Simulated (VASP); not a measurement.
# RaSi2 (P6/mmm) in VASP: notebook

RaSi2 is run at these levels: PBE; tasks: single point.

All numbers are computed with VASP 6.6.1; they aren't measurements. Logs are shortened: lines on timing, memory, paths and dates and some standing lists are left out, and cuts for length are marked.

### 1 The cell of the first run

It takes space group P6/mmm (No. 191, hexagonal). Conventional cell: a = 4.511 Å, b = 4.511 Å, c = 5.500 Å, α = 90.00°, β = 90.00°, γ = 120.00°. Ra (site symmetry 6/mmm) has 12 Si at 3.79 Å and 6 Ra at 4.51 Å within 5.0 Å. Within 3.4 Å of Si (site symmetry -6m2) lie 3 Si at 2.60 Å.

### 2 Single point, PBE (32.30 Å³/atom)

The input, INCAR:

```
SYSTEM = RaSi2
PREC = Accurate ; ENCUT = 500
EDIFF = 1E-6 ; ISMEAR = 0
SIGMA = 0.05 ; LREAL = .FALSE.
LASPH = .TRUE. ; NELM = 120
ALGO = Normal ; ISIF = 2
LWAVE = .FALSE. ; LCHARG = .FALSE.
GGA = PE ; NBANDS = 16
GGA_COMPAT = .FALSE.
```

The input, KPOINTS:

```
regular mesh
0
G
  4 4 4
  0 0 0
```

The input, POSCAR:

```
RaSi2
1.0
    4.5105260014      0.0000000000      0.0000000000
   -2.2552630007      3.9062301016      0.0000000000
    0.0000000000      0.0000000000      5.4998881629
Ra Si
1 2
Direct
    0.0000000000      0.0000000000      0.0000000000
    0.3333333333      0.6666666667      0.5000000000
    0.6666666667      0.3333333333      0.5000000000
```

Potentials or basis: VASP PAW PBE potentials, release 64 (Ra_sv, Si).

Command:

```bash
> cat potpaw_PBE.64/Ra_sv/POTCAR potpaw_PBE.64/Si/POTCAR > POTCAR
> mpirun -np 1 vasp_std > vasp.out
```

OUTCAR:

```text
SYSTEM = RaSi2
   PREC = Accurate
   ENCUT = 500
   EDIFF = 1E-6
   ISMEAR = 0
   LREAL = .FALSE.
   LASPH = .TRUE.
   NELM = 120
   ISIF = 2
   GGA = PE

 ion  position               nearest neighbor table
   1  0.000  0.000  0.000-
   2  0.333  0.667  0.500-   3 2.60   3 2.60   3 2.60
   3  0.667  0.333  0.500-   2 2.60   2 2.60   2 2.60

  LATTYP: Found a hexagonal cell.
 ALAT       =     4.5105260014
 C/A-ratio  =     1.2193451853

  Lattice vectors:

 A1 = (   4.5105260014,   0.0000000000,   0.0000000000)
 A2 = (  -2.2552630007,   3.9062301016,   0.0000000000)
 A3 = (   0.0000000000,   0.0000000000,   5.4998881629)

Analysis of symmetry for initial positions (statically):
=====================================================================
 Subroutine PRICEL returns:
 Original cell was already a primitive cell.

 Routine SETGRP: Setting up the symmetry group for a
 hexagonal supercell.

 Subroutine GETGRP returns: Found 24 space group operations
 (whereof 24 operations were pure point group operations)
 out of a pool of 24 trial point group operations.

The static configuration has the point symmetry D_6h.

Analysis of symmetry for dynamics (positions and initial velocities):
=====================================================================
 Subroutine PRICEL returns:
 Original cell was already a primitive cell.

 Routine SETGRP: Setting up the symmetry group for a
 hexagonal supercell.

 Subroutine GETGRP returns: Found 24 space group operations
 (whereof 24 operations were pure point group operations)
 out of a pool of 24 trial point group operations.

The dynamic configuration has the point symmetry D_6h.

 Subroutine INISYM returns: Found 24 space group operations
 (whereof 24 operations are pure point group operations),
 and found     1 'primitive' translations

----------------------------------------------------------------------------------------

                                     Primitive cell

  volume of cell :      96.9034

  direct lattice vectors                    reciprocal lattice vectors
     4.510526001  0.000000000  0.000000000     0.221703633  0.128000652  0.000000000
    -2.255263001  3.906230102  0.000000000     0.000000000  0.256001304  0.000000000
     0.000000000  0.000000000  5.499888163     0.000000000  0.000000000  0.181821879

[... 65 lines left out ...]
   ICHARG =      2    charge: 1-file 2-atom 10-const
   ISPIN  =      1    spin polarized calculation?
   LNONCOLLINEAR =      F non collinear calculations
   LSORBIT =      F    spin-orbit coupling
   LASPH  =      T    aspherical Exc in radial PAW
   ENCUT  =  500.0 eV  36.75 Ry    6.06 a.u.   8.22  8.22 10.03*2*pi/ulx,y,z
   NELM   =    120;   NELMIN=  2; NELMDL= -5     # of ELM steps
   EDIFF  = 0.1E-05   stopping-criterion for ELM
   LREAL  =      F    real-space projection
   EDIFFG = 0.1E-04   stopping-criterion for IOM
   NSW    =      0    number of steps for IOM
   IBRION =     -1    ionic relax: 0-MD 1-quasi-New 2-CG
   NFREE  =      0    steps in history (QN), initial steepest desc. (CG)
   ISIF   =      2    stress and relaxation
   ISYM   =      2    0-nonsym 1-usesym 2-fastsym
   POTIM  = 0.5000    time-step for ionic-motion
   TEBEG  =    0.0;   TEEND  =   0.0 temperature during run
   PSTRESS=    0.0 pullay stress
   NELECT =      18.0000    total number of electrons
   NUPDOWN=      -1.0000    fix difference up-down
   EMIN   =  10.00;   EMAX   =-10.00  energy-range for DOS
[... 5 lines left out ...]
     AMIX     =   0.40;   BMIX     =  1.00
     AMIX_MAG =   1.60;   BMIX_MAG =  1.00
  volume/ion in A,a.u.               =      32.30       217.98
  Fermi-wavevector in a.u.,A,eV,Ry     =   0.934084  1.765163 11.871265  0.872513
  Thomas-Fermi vector in A             =   2.060853
   LORBIT       =      0    0 simple, 1 ext, 2 COOP (PROOUT), +10 PAW based schemes
   GGA     = PE    functional components
   LHFCALC =     F    Hartree Fock is set to
   AEXX    =    0.0000 exact exchange contribution
   IVDW    =     0    specifies the selected vdW correction
   LEPSILON=     F    determine dielectric tensor
   LRPA    =     F    only Hartree local field effects (RPA)
 non-spin polarized calculation
 Gauss-broadening in eV      SIGMA  =   0.05
  energy-cutoff  :      500.00
  volume of cell :       96.90
 maximum number of plane-waves:      2480
 NGX is ok and might be reduce to    36
   NGX = 17   NGY = 17   NGZ = 21

 number of electron      17.9999999 magnetization

 Free energy of the ion-electron system (eV)
  ---------------------------------------------------
  ext. energy  EPLUGINS =         0.00000000
  ---------------------------------------------------
  free energy    TOTEN  =       -12.59858335 eV

  energy without entropy =      -12.59636810  energy(sigma->0) =      -12.59747572

 E-fermi :   4.1929     XC(G=0):  -8.8483

 val. band max:        4.1413385750   @ k =   0.2500   0.0000   0.2500
 cond. band min:       4.3007717770   @ k =   0.2500   0.0000   0.5000
 fundamental gap:      0.1594332020
 Fermi energy:         4.1929487223

 k-point     1 :       0.0000    0.0000    0.0000
  band No.  band energies     occupation
      1     -25.6987      2.00000
      2      -7.4906      2.00000
      3      -7.2453      2.00000
      4      -7.2453      2.00000
      5      -5.3667      2.00000
      6       2.3069      2.00000
[... 205 lines left out ...]
      3      -7.4875      2.00000
      4      -7.4866      2.00000
      5      -3.8160      2.00000
      6      -2.1766      2.00000
[... 8 lines left out ...]
     15       8.9641      0.00000
     16       9.1900      0.00000

------------------------ aborting loop because EDIFF is reached ----------------------------------------

  FORCE on cell =-STRESS in cart. coord.  units (eV):
  Direction    XX          YY          ZZ          XY          YZ          ZX
  --------------------------------------------------------------------------------------
  -------------------------------------------------------------------------------------
  Total       -3.5999502     -3.5999502     -3.3603214      0.0000000      0.0000000     -0.0000000
  in kB      -59.5207242    -59.5207242    -55.5587572      0.0000000      0.0000000     -0.0000000
  external PRESSURE =     -58.2000685 kB  Pullay stress =       0.0000000 kB

 VOLUME and BASIS-vectors are now :
 -----------------------------------------------------------------------------
  energy-cutoff  :      500.00
  volume of cell :       96.90
      direct lattice vectors                 reciprocal lattice vectors
     4.510526001  0.000000000  0.000000000     0.221703633  0.128000652  0.000000000
    -2.255263001  3.906230102  0.000000000     0.000000000  0.256001304  0.000000000
     0.000000000  0.000000000  5.499888163     0.000000000  0.000000000  0.181821879

 POSITION                                       TOTAL-FORCE (eV/Angst)
 -----------------------------------------------------------------------------------
      0.00000      0.00000      0.00000         0.000000      0.000000      0.000000
     -0.00000      2.60415      2.74994        -0.000000      0.000000      0.000000
      2.25526      1.30208      2.74994         0.000000      0.000000      0.000000
 -----------------------------------------------------------------------------------
    total drift:                                0.000000     -0.000000     -0.000000

  FREE ENERGIE OF THE ION-ELECTRON SYSTEM (eV)
  ---------------------------------------------------
  free  energy   TOTEN  =       -12.5985833520 eV

  energy  without entropy=      -12.5963680967  energy(sigma->0) =      -12.59747572
```

Run time: 37 s. Hardware: 1 thread of Intel Xeon 8259CL, shared host; peak memory 0.23 GiB.

Results:

- Free energy: -12.5986 eV
- Pressure: -5.8 GPa
- Band gap on the k mesh: zero (bands 9 and 10 overlap by 0.48 eV)

Levels at points of the mesh, in eV from the Fermi level:
| k point | band 5 | band 6 | band 7 | band 8 | band 9 | band 10 | band 11 | band 12 | band 13 | band 14 |
| --- | --- | --- | --- | --- | --- | --- | --- | --- | --- | --- |
| (0.00, 0.00, 0.00) | -9.56 | -1.89 | -1.63 | -1.62 | -1.62 | -0.37 | 2.01 | 2.01 | 3.63 | 3.85 |
| (0.50, 0.00, 0.00) | -7.74 | -6.68 | -2.34 | -1.72 | -0.74 | 0.55 | 1.54 | 3.16 | 3.73 | 5.50 |
| (0.00, 0.00, 0.50) | -8.78 | -3.53 | -1.76 | -1.49 | -1.49 | 1.25 | 1.25 | 2.16 | 2.61 | 2.66 |
| (0.50, 0.00, 0.50) | -8.08 | -6.30 | -2.62 | -1.27 | -0.86 | 0.18 | 3.34 | 3.84 | 5.16 | 5.40 |

Caveat: the k points lie up to 0.40 Å⁻¹ apart; spin-orbit coupling is left out, which moves the levels of the heavy elements.

### 3 Single point, PBE (34.00 Å³/atom)

This run uses another cell than the first one, of 34.00 Å³/atom.

The input, INCAR:

```
PREC = Accurate
ENCUT = 500
EDIFF = 1E-6
ISMEAR = 0
SIGMA = 0.05
LREAL = F
LASPH = T
NELM = 120
ALGO = Normal
ISIF = 2
LWAVE = F
LCHARG = T
GGA = PE
LELF = T
LVHAR = T
NBANDS = 16
GGA_COMPAT = F
```

The input, KPOINTS:

```
regular mesh
0
Gamma
  4 4 4
```

The input, POSCAR:

```
RaSi2
1.0
    4.6174297172      0.0000000000      0.0000000000
   -2.3087148586      3.9988114353      0.0000000000
    0.0000000000      0.0000000000      5.5243863969
Ra Si
1 2
Direct
    0.0000000000      0.0000000000      0.0000000000
    0.3333333333      0.6666666667      0.5000000000
    0.6666666667      0.3333333333      0.5000000000
```

Potentials or basis: VASP PAW PBE potentials, release 64 (Ra_sv, Si).

Command:

```bash
> cat potpaw_PBE.64/Ra_sv/POTCAR potpaw_PBE.64/Si/POTCAR > POTCAR
> mpirun -np 1 vasp_std > vasp.out
```

Wall time 44 s (1 thread of Intel Xeon 8259CL, shared host); peak memory 0.23 GiB.

The run converged. Its results:

| Item | Value |
| --- | --- |
| Free energy | -12.4007 eV |
| Pressure | -6.3 GPa |
| Band gap on the k mesh | zero (bands 9 and 10 overlap by 0.37 eV) |

Stress tensor (GPa, compression positive):
```
-6.39  0.00  0.00
 0.00 -6.39  0.00
 0.00  0.00 -6.00
```

Levels at points of the mesh, in eV from the Fermi level:
```csv
k point,band 5,band 6,band 7,band 8,band 9,band 10,band 11,band 12,band 13,band 14
"(0.00, 0.00, 0.00)",-9.27,-2.23,-1.53,-1.53,-1.53,-0.29,2.00,2.00,3.40,3.78
"(0.50, 0.00, 0.00)",-7.58,-6.52,-2.20,-1.56,-0.73,0.57,1.53,3.14,3.55,5.16
"(0.00, 0.00, 0.50)",-8.62,-3.38,-2.13,-1.39,-1.39,1.23,1.23,2.29,2.45,2.60
"(0.50, 0.00, 0.50)",-7.87,-6.19,-2.46,-1.20,-0.86,0.14,3.40,3.89,5.06,5.20
```

Caveat: the k points lie up to 0.39 Å⁻¹ apart; spin-orbit coupling is left out, which moves the levels of the heavy elements.

The gap in the log of VASP goes by the Fermi energy; the results here count the filled bands.